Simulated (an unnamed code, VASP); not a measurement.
K4As in VASP and in the unnamed code

```
K As
1.0
     5.66322    0.00000    0.00000
     0.00000    5.66322    0.00000
     0.00000    0.00000    8.00900
K As
4 1
Direct
  0.50000 0.00000 0.25000
  0.00000 0.50000 0.75000
  0.50000 0.00000 0.75000
  0.00000 0.50000 0.25000
  0.00000 0.00000 0.00000
```

Change from the starting cell: ordered vacancies on the anion sites of antifluorite (P4/mmm, No. 123).

Alike in both runs: task single point; functional PBE; k mesh 4 × 4 × 2; occupations gaussian, width 0.1 eV; no spin polarisation.

|  | VASP | unnamed code |
| --- | --- | --- |
| version | VASP 6.6.1 | unnamed code |
| potentials or method | VASP PAW PBE potentials, release 64 (K_sv, As) | scalar-relativistic, plane waves, PAW |
| plane-wave cutoff (eV) | 500 | 420 |
| valence electrons in the cell | 41 | 51 |

VASP gave:

* gap on the k mesh at the Fermi level (eV): none
* pressure (GPa): -0.2
* traceless stress, the component that is largest in VASP (GPa): -0.46
* rms of the force components (eV/Å): 0.205

What did the unnamed code give for the same quantities?

gap on the k mesh at the Fermi level (eV): none; pressure (GPa): -0.2; traceless stress, the component that is largest in VASP (GPa): -0.46; rms of the force components (eV/Å): 0.207.

Atom by atom the forces differ by 0.002 eV/Å (rms over components). A gap of «none» marks a metal or a gap that the smearing closes. VASP's potentials hold 41 valence electrons a cell and the unnamed code's 51, so a difference there can come from the potentials and not from the codes.

The k mesh is coarse, so the values compare programs but aren't converged.

Time and hardware:

- unnamed code: 1.7 s of wall time on 1 thread of an AMD EPYC 9R45 (Zen 5), started by `dft run input.yaml --threads 1 --pin off --max-ram 2048MiB --backend cpu --events-out ev --progress --plain --runs-dir out`.

Each time is that of a single run on a host shared with other jobs, which can slow it. A run may also have computed things that aren't shown. The unnamed code was a development build. These times show the scale of the cost.
